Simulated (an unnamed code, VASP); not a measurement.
Te in VASP and in the unnamed code

File INCAR:

```
SYSTEM = Te
PREC     = Accurate       ! precision mode
ENCUT    = 520            ! plane-wave cutoff, eV
EDIFF    = 1E-6           ! SCF threshold, eV
ISMEAR   = -1             ! smearing method
SIGMA    = 0.05           ! smearing width, eV
LREAL    = .FALSE.        ! projectors in reciprocal space
LASPH    = .TRUE.         ! aspherical terms in the spheres
NELM     = 100            ! most SCF steps
ALGO     = Normal         ! electronic algorithm
ISIF     = 2              ! what is computed and relaxed
LWAVE    = .FALSE.        ! write WAVECAR
LCHARG   = .FALSE.        ! write CHGCAR
GGA      = PE             ! functional
NBANDS   = 20             ! bands
```

KPOINTS

```
regular mesh
0
G
  9 6 3
  0 0 0
```

Contents of POSCAR:

```
Te
1.0
    3.1719680535      0.0000000000      0.0000000000
    0.0000000000      4.8053218417      0.0000000000
    0.0000000000      0.0000000000      9.1038583100
Te
4
Direct
    0.5000000000      0.0125320000      0.5091860000
    0.5000000000      0.9874680000      0.0091860000
    0.5000000000      0.4547290000      0.2608140000
    0.5000000000      0.5452710000      0.7608140000
```

Contents of input.yaml:

```yaml
crystal:
  lattice:
    - [3.1719680535, 0.0, 0.0]
    - [0.0, 4.8053218417, 0.0]
    - [0.0, 0.0, 9.10385831]
  atoms:
    - { symbol: Te, position: [0.5, 0.012532, 0.509186] }
    - { symbol: Te, position: [0.5, 0.987468, 0.009186] }
    - { symbol: Te, position: [0.5, 0.454729, 0.260814] }
    - { symbol: Te, position: [0.5, 0.545271, 0.760814] }
hamiltonian:
  xc: pbe
  pseudopotentials: { kind: paw }
kpoints:
  mp_grid: { grid: [9, 6, 3] }
scf:
  occupations: { method: fermi_dirac, width: 0.05 }
output:
  forces: true
  stress: true
  eigenvalues: true
```

Alike in both runs: task single point; functional PBE; k mesh 9 × 6 × 3; occupations fermi-dirac, width 0.05 eV; no spin polarisation.

```csv
,VASP,unnamed code
version,VASP 6.6.1,unnamed code
potentials or method,"VASP PAW PBE potentials, release 64 (Te)",unnamed-code PAW
plane-wave cutoff (eV),520,420
valence electrons in the cell,24,64
```

```csv
,VASP,unnamed code,unnamed code less VASP
gap on the k mesh at the Fermi level (eV),none,none,-
pressure (GPa),-1.7,-1.7,+0.04
"traceless stress, the component that is largest in VASP (GPa)",-0.38,-0.39,-0.005
rms of the force components (eV/Å),0.019,0.018,-0.0010
```

Atom by atom the forces differ by 0.001 eV/Å (rms over components). A gap of «none» marks a metal or a gap that the smearing closes. The functional is the same, so the differences come from potentials, cutoffs and numerics. VASP's potentials hold 24 valence electrons a cell and the unnamed code's 64, so a difference there can come from the potentials and not from the codes.

Spin-orbit coupling is off throughout.

Cost of the runs:

- unnamed code: 8.7 s of wall time on 2 threads of an Arm Neoverse V1, started by `dft run input.yaml --threads 2 --pin off --max-ram 5120MiB --backend cpu --events-out ev --progress --plain --runs-dir out`.

Each time is that of a single run on a shared host, so it is rough. A run may also have computed things that aren't shown. The unnamed code was a development build.
